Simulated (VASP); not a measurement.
# InSb (R3m) in VASP: a series of runs

InSb is run at these levels: HSE06; tasks: single point.

All numbers are computed with VASP 6.6.1; they aren't measurements. Logs are shortened: lines on timing, memory, paths and dates and some standing lists are left out, and cuts for length are marked.

### Step 1. The cell of the first run

It takes space group R3m (No. 160, trigonal). Conventional cell: a = 4.592 Å, b = 4.592 Å, c = 11.417 Å, α = 90.00°, β = 90.00°, γ = 120.00°. Within 3.7 Å of In (site symmetry 3m) lie 4 Sb at 2.82 to 2.84 Å. Within 3.7 Å of Sb (site symmetry 3m) lie 4 In at 2.82 to 2.84 Å.

### Step 2. Single point, HSE06 (epitaxial 111 strain -1.0%)

Input file POSCAR:

```
InSb
1.0
    0.0327951302      3.2795130175      3.2795130175
    3.2795130175      0.0327951302      3.2795130175
    3.2795130175      3.2795130175      0.0327951302
In Sb
1 1
Direct
    0.0007748640      0.0007748640      0.0007748640
    0.2492251360      0.2492251360      0.2492251360
```

Input file INCAR.step1:

```
PREC = Accurate ; ENCUT = 520
EDIFF = 1E-5 ; ISMEAR = -1
SIGMA = 0.02 ; LREAL = F
LASPH = T ; NELM = 80
ALGO = Normal ; ISIF = 2
LWAVE = T ; LCHARG = F
NBANDS = 16 ; GGA = PE
```

Input file INCAR.step2:

```
PREC = Accurate ; ENCUT = 520
EDIFF = 1E-7 ; ISMEAR = -1
SIGMA = 0.02 ; LREAL = F
LASPH = T ; NELM = 80
ALGO = Normal ; ISIF = 2
LWAVE = F ; LCHARG = F
GGA = PE ; LHFCALC = T
HFSCREEN = 0.2079 ; PRECFOCK = Normal
NBANDS = 16 ; ISTART = 1
```

Input file KPOINTS:

```
Automatic mesh
0
Gamma
  4 4 4
```

Potentials or basis: VASP PAW PBE potentials, release 64 (In_d, Sb).

On the command line:

```
$ cat potpaw_PBE.64/In_d/POTCAR potpaw_PBE.64/Sb/POTCAR > POTCAR
$ cp INCAR.step1 INCAR
$ mpirun -np 1 vasp_std > vasp.out
$ cp INCAR.step2 INCAR
$ mpirun -np 1 vasp_std > vasp.out
```

OUTCAR:

```text
PREC = Accurate
   ENCUT = 520
   EDIFF = 1E-7
   ISMEAR = -1
   LREAL = F
   LASPH = T
   NELM = 80
   ISIF = 2
   GGA = PE
   LHFCALC = T
   HFSCREEN = 0.2079
   PRECFOCK = Normal
   ISTART = 1

 ion  position               nearest neighbor table
   1  0.001  0.001  0.001-   2 2.82   2 2.82   2 2.82   2 2.84
   2  0.249  0.249  0.249-   1 2.82   1 2.82   1 2.82   1 2.84

  LATTYP: Found a trigonal (rhomboedric) cell.
 ALAT       =     4.6380477342
 COS(alpha) =     0.5099745013

  Lattice vectors:

 A1 = (   0.0327951302,   3.2795130175,   3.2795130175)
 A2 = (   3.2795130175,   0.0327951302,   3.2795130175)
 A3 = (   3.2795130175,   3.2795130175,   0.0327951302)

Analysis of symmetry for initial positions (statically):
=====================================================================
 Subroutine PRICEL returns:
 Original cell was already a primitive cell.

 Routine SETGRP: Setting up the symmetry group for a
 trigonal (rhombohedral) supercell.

 Subroutine GETGRP returns: Found  6 space group operations
 (whereof  6 operations were pure point group operations)
 out of a pool of 12 trial point group operations.

The static configuration has the point symmetry C_3v.

Analysis of symmetry for dynamics (positions and initial velocities):
=====================================================================
 Subroutine PRICEL returns:
 Original cell was already a primitive cell.

 Routine SETGRP: Setting up the symmetry group for a
 trigonal (rhombohedral) supercell.

 Subroutine GETGRP returns: Found  6 space group operations
 (whereof  6 operations were pure point group operations)
 out of a pool of 12 trial point group operations.

The dynamic configuration has the point symmetry C_3v.

 Subroutine INISYM returns: Found  6 space group operations
 (whereof  6 operations are pure point group operations),
 and found     1 'primitive' translations

----------------------------------------------------------------------------------------

                                     Primitive cell

  volume of cell :      69.4856

  direct lattice vectors                    reciprocal lattice vectors
     0.032795130  3.279513017  3.279513017    -0.154767855  0.153235500  0.153235500
     3.279513017  0.032795130  3.279513017     0.153235500 -0.154767855  0.153235500
     3.279513017  3.279513017  0.032795130     0.153235500  0.153235500 -0.154767855

  length of vectors
     4.638047734  4.638047734  4.638047734     0.266299316  0.266299316  0.266299316

  position of ions in fractional coordinates (direct lattice)
     0.000774864  0.000774864  0.000774864
     0.249225136  0.249225136  0.249225136

  ion indices of the primitive-cell ions
   primitive index   ion index
                 1           1
                 2           2

----------------------------------------------------------------------------------------

 KPOINTS: Automatic mesh

Automatic generation of k-mesh.
 Grid dimensions read from file:
 generate k-points for:    4    4    4

 Generating k-lattice:

  Cartesian coordinates                     Fractional coordinates (reciprocal lattice)
    -0.038691964  0.038308875  0.038308875     0.250000000  0.000000000 -0.000000000
     0.038308875 -0.038691964  0.038308875     0.000000000  0.250000000 -0.000000000
     0.038308875  0.038308875 -0.038691964     0.000000000  0.000000000  0.250000000

  Length of vectors
     0.066574829  0.066574829  0.066574829

  Shift w.r.t. Gamma in fractional coordinates (k-lattice)
     0.000000000  0.000000000  0.000000000

 Subroutine IBZKPT returns following result:
 ===========================================

 Found     13 irreducible k-points:

 Following reciprocal coordinates:
            Coordinates               Weight
  0.000000  0.000000  0.000000      1.000000
  0.250000  0.000000 -0.000000      6.000000
  0.500000  0.000000 -0.000000      3.000000
  0.250000  0.250000 -0.000000      6.000000
  0.500000  0.250000 -0.000000     12.000000
 -0.250000  0.250000  0.000000      6.000000
  0.500000  0.500000 -0.000000      3.000000
  0.250000  0.250000  0.250000      2.000000
  0.500000  0.250000  0.250000      6.000000
 -0.250000  0.250000  0.250000      6.000000
  0.500000  0.500000  0.250000      6.000000
 -0.250000  0.500000  0.250000      6.000000
  0.500000  0.500000  0.500000      1.000000
   k-points           NKPTS =     13   k-points in BZ     NKDIM =     64   number of bands    NBANDS=     16
   number of dos      NEDOS =    301   number of ions     NIONS =      2
   total plane-waves  NPLWV =  46656
   dimension x,y,z NGX =    36 NGY =   36 NGZ =   36
   dimension x,y,z NGXF=    72 NGYF=   72 NGZF=   72
   ions per type =               1   1
   NGX,Y,Z   is equivalent  to a cutoff of  12.90, 12.90, 12.90 a.u.
   NGXF,Y,Z  is equivalent  to a cutoff of  25.81, 25.81, 25.81 a.u.
 SYSTEM =  unknown system
   PREC   = accura    normal or accurate (medium, high low for compatibility)
   ISTART =      1    job   : 0-new  1-cont  2-samecut
   ICHARG =      0    charge: 1-file 2-atom 10-const
   ISPIN  =      1    spin polarized calculation?
   LNONCOLLINEAR =      F non collinear calculations
   LSORBIT =      F    spin-orbit coupling
   LASPH  =      T    aspherical Exc in radial PAW
   ENCUT  =  520.0 eV  38.22 Ry    6.18 a.u.   8.62  8.62  8.62*2*pi/ulx,y,z
   NELM   =     80;   NELMIN=  2; NELMDL=  0     # of ELM steps
   EDIFF  = 0.1E-06   stopping-criterion for ELM
   LREAL  =      F    real-space projection
   EDIFFG = 0.1E-05   stopping-criterion for IOM
   NSW    =      0    number of steps for IOM
   IBRION =     -1    ionic relax: 0-MD 1-quasi-New 2-CG
   NFREE  =      0    steps in history (QN), initial steepest desc. (CG)
   ISIF   =      2    stress and relaxation
   ISYM   =      3    0-nonsym 1-usesym 2-fastsym
   POTIM  = 0.5000    time-step for ionic-motion
   TEBEG  =    0.0;   TEEND  =   0.0 temperature during run
   PSTRESS=    0.0 pullay stress
   NELECT =      18.0000    total number of electrons
   NUPDOWN=      -1.0000    fix difference up-down
   EMIN   =  10.00;   EMAX   =-10.00  energy-range for DOS
   EFERMI =   0.00;   METHOD = LEGACY
   ISMEAR =    -1;   SIGMA  =   0.02  broadening in eV -4-tet -1-fermi 0-gaus
   EFERMI_NEDOS =   21; number of points for ismear=-14 and -15
   IALGO  =     38    algorithm
   IMIX   =      1    mixing-type and parameters
     AMIX     =   0.40;   BMIX     =  1.00
     AMIX_MAG =   1.60;   BMIX_MAG =  1.00
  volume/ion in A,a.u.               =      34.74       234.46
  Fermi-wavevector in a.u.,A,eV,Ry     =   1.043600  1.972118 14.818124  1.089101
  Thomas-Fermi vector in A             =   2.178316
   LORBIT       =      0    0 simple, 1 ext, 2 COOP (PROOUT), +10 PAW based schemes
   GGA     = PE    functional components
   LHFCALC =     T    Hartree Fock is set to
   PRECFOCK=normal    Normal, Fast or Accurate (Low or Medium for compatibility)
   ENCUT4O =  -1.0   cutoff for four orbital integrals eV
   NKREDX  =     1    reduce k-point grid by
   NKREDY  =     1    reduce k-point grid by
   NKREDZ  =     1    reduce k-point grid by
   AEXX    =    0.2500 exact exchange contribution
   HFSCREEN=    0.2079 screening length (either q_TF or 0.3 A-1)
   HFSCREENC=   0.2079 screening length for correlation (either q_TF or 0.3 A-1)
   ENCUTFOCK=  -1.0 apply spherical cutoff to Coloumb kernel
   IVDW    =     0    specifies the selected vdW correction
   LEPSILON=     F    determine dielectric tensor
   LRPA    =     F    only Hartree local field effects (RPA)
 non-spin polarized calculation
  energy-cutoff  :      520.00
  volume of cell :       69.49
 maximum number of plane-waves:      1895
 NGX is ok and might be reduce to    36
  NGX = 28; NGY = 28; NGZ = 28

 number of electron      17.9999995 magnetization

 Free energy of the ion-electron system (eV)
  ---------------------------------------------------
  ext. energy  EPLUGINS =         0.00000000
  ---------------------------------------------------
  free energy    TOTEN  =        -8.33819266 eV

  energy without entropy =       -8.33819128  energy(sigma->0) =       -8.33819197

 E-fermi :   4.7266     XC(G=0):  -7.1740

 val. band max:        4.5294153416   @ k =   0.0000   0.0000   0.0000
 cond. band min:       4.9099099058   @ k =   0.0000   0.0000   0.0000
 fundamental gap:      0.3804945642
 Fermi energy:         4.7266161705

 k-point     1 :       0.0000    0.0000    0.0000
  band No.  band energies     occupation
      1     -11.8624      2.00000
      2     -11.8624      2.00000
      3     -11.8614      2.00000
      4     -11.7776      2.00000
      5     -11.7776      2.00000
      6      -7.0686      2.00000
[... 8 lines left out ...]
     15      13.5600      0.00000
     16      13.5600      0.00000

 k-point     2 :       0.2500    0.0000   -0.0000
  band No.  band energies     occupation
      1     -11.8811      2.00000
      2     -11.8525      2.00000
      3     -11.8515      2.00000
      4     -11.7781      2.00000
      5     -11.7775      2.00000
      6      -6.4865      2.00000
[... 8 lines left out ...]
     15      12.4886      0.00000
     16      12.6224      0.00000

 k-point     3 :       0.5000    0.0000   -0.0000
  band No.  band energies     occupation
      1     -11.8998      2.00000
      2     -11.8445      2.00000
      3     -11.8432      2.00000
      4     -11.7768      2.00000
      5     -11.7754      2.00000
      6      -5.5897      2.00000
[... 8 lines left out ...]
     15      14.4942      0.00000
     16      14.7459      0.00000

 k-point     4 :       0.2500    0.2500   -0.0000
  band No.  band energies     occupation
      1     -11.8969      2.00000
      2     -11.8422      2.00000
      3     -11.8410      2.00000
      4     -11.7854      2.00000
      5     -11.7736      2.00000
      6      -6.2880      2.00000
[... 8 lines left out ...]
     15      14.2223      0.00000
     16      14.2240      0.00000
[... 115 lines left out ...]
 k-point    11 :       0.5000    0.5000    0.2500
  band No.  band energies     occupation
      1     -11.9101      2.00000
      2     -11.8338      2.00000
      3     -11.8325      2.00000
      4     -11.7857      2.00000
      5     -11.7739      2.00000
      6      -5.3699      2.00000
[... 8 lines left out ...]
     15      14.7476      0.00000
     16      15.1959      0.00000

 k-point    12 :      -0.2500    0.5000    0.2500
  band No.  band energies     occupation
      1     -11.9168      2.00000
      2     -11.8343      2.00000
      3     -11.8230      2.00000
      4     -11.7860      2.00000
      5     -11.7755      2.00000
      6      -4.9095      2.00000
[... 8 lines left out ...]
     15      15.1783      0.00000
     16      15.9053      0.00000

 k-point    13 :       0.5000    0.5000    0.5000
  band No.  band energies     occupation
      1     -11.8944      2.00000
      2     -11.8449      2.00000
      3     -11.8449      2.00000
      4     -11.7766      2.00000
      5     -11.7766      2.00000
      6      -5.6530      2.00000
[... 8 lines left out ...]
     15      14.5595      0.00000
     16      14.5595      0.00000

------------------------ aborting loop because EDIFF is reached ----------------------------------------

  FORCE on cell =-STRESS in cart. coord.  units (eV):
  Direction    XX          YY          ZZ          XY          YZ          ZX
  --------------------------------------------------------------------------------------
  -------------------------------------------------------------------------------------
  Total        0.0500176      0.0500176      0.0500176     -0.1329590     -0.1329590     -0.1329590
  in kB        1.1532903      1.1532903      1.1532903     -3.0657290     -3.0657290     -3.0657290
  external PRESSURE =       1.1532903 kB  Pullay stress =       0.0000000 kB

 VOLUME and BASIS-vectors are now :
 -----------------------------------------------------------------------------
  energy-cutoff  :      520.00
  volume of cell :       69.49
      direct lattice vectors                 reciprocal lattice vectors
     0.032795130  3.279513017  3.279513017    -0.154767855  0.153235500  0.153235500
     3.279513017  0.032795130  3.279513017     0.153235500 -0.154767855  0.153235500
     3.279513017  3.279513017  0.032795130     0.153235500  0.153235500 -0.154767855

 POSITION                                       TOTAL-FORCE (eV/Angst)
 -----------------------------------------------------------------------------------
      0.00511      0.00511      0.00511        -0.004775     -0.004775     -0.004775
      1.64285      1.64285      1.64285         0.004775      0.004775      0.004775
 -----------------------------------------------------------------------------------
    total drift:                               -0.000100     -0.000107     -0.000103

  FREE ENERGIE OF THE ION-ELECTRON SYSTEM (eV)
  ---------------------------------------------------
  free  energy   TOTEN  =        -8.3381926563 eV

  energy  without entropy=       -8.3381912802  energy(sigma->0) =       -8.33819197
```

Run time: 49 min. Hardware: 1 thread of Intel Xeon 8259CL, shared host; peak memory 0.33 GiB.

Results:

* Free energy: -8.3382 eV
* Pressure: 0.1 GPa
* Largest force: 0.008 eV/Å
* Band gap on the k mesh: 0.38 eV

Forces on the atoms (eV/Å):
```
In  -0.005 -0.005 -0.005
Sb   0.005  0.005  0.005
```

Stress tensor (GPa, compression positive):
```
 0.12 -0.31 -0.31
-0.31  0.12 -0.31
-0.31 -0.31  0.12
```

Levels at points of the mesh, in eV from the valence-band top:
| k point | band 6 | band 7 | band 8 | band 9 | band 10 | band 11 | band 12 | band 13 |
| --- | --- | --- | --- | --- | --- | --- | --- | --- |
| (0.00, 0.00, 0.00) | -11.60 | -0.11 | 0.00 | 0.00 | 0.38 | 3.54 | 3.65 | 3.65 |
| (0.50, 0.00, 0.00) | -10.12 | -5.99 | -1.13 | -1.07 | 1.06 | 4.45 | 4.48 | 6.85 |
| (0.50, 0.50, 0.00) | -9.47 | -6.32 | -2.45 | -2.36 | 1.84 | 1.98 | 9.09 | 9.10 |
| (0.50, 0.50, 0.50) | -10.18 | -6.02 | -1.02 | -1.02 | 1.24 | 4.54 | 4.54 | 6.93 |

Caveat: the cell differs from its parent crystal (epitaxial 111 strain -1.0%); the PAW data sets were made with another functional, which shifts forces and pressure a little; spin-orbit coupling is left out, which moves the levels of the heavy elements.

(Continued in part 2 of 2.)
